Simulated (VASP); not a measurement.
GaSbH2: single point with PBE+D3(BJ)

GaSbH2, a slab with vacuum:

```
CELL_PARAMETERS angstrom
4.37028 0.00000 0.00000
-2.18514 3.78477 0.00000
0.00000 0.00000 24.10000
ATOMIC_POSITIONS crystal
Ga 0.33333 0.66667 0.52042
Sb 0.66667 0.33333 0.48612
H 0.33333 0.66667 0.58532
H 0.66667 0.33333 0.41519
```

```json
{
  "Program": "VASP 6.6.1",
  "Task": "single point",
  "Functional": "PBE",
  "Dispersion": "D3(BJ)",
  "Potentials or basis": "VASP PAW PBE potentials, release 64 (Ga_d, Sb, H)",
  "Cutoff": "400 eV",
  "k mesh": "9 × 9 × 1",
  "Occupations": "gaussian, width 0.05 eV",
  "Spin": "no spin polarisation"
}
```

| Quantity | Value |
| --- | --- |
| Largest force | 0.109 eV/Å |
| Band gap on the k mesh | 1.26 eV |
| Dispersion energy per atom | -0.092 eV |
| Ionisation potential of the upper face | 5.51 eV |

Forces on the atoms (eV/Å):
```
Ga   0.000  0.000  0.019
Sb   0.000  0.000  0.105
H    0.000  0.000 -0.016
H    0.000  0.000 -0.109
```

Levels at points of the mesh, in eV from the valence-band top:
```tsv
k point	band 6	band 7	band 8	band 9	band 10	band 11	band 12	band 13	band 14	band 15
(0.00, 0.00, 0.00)	-10.30	-5.46	-2.21	0.00	0.00	1.26	3.53	4.14	4.14	4.60
```

Run time: 2.2 min on 1 thread of Intel(R) Xeon(R) Platinum 8259CL CPU @ 2.50GHz (Skylake/Cascade Lake), with other jobs on the host, peak memory 0.38 GiB.

Caveat: spin-orbit coupling is left out, which moves the levels of the heavy elements.
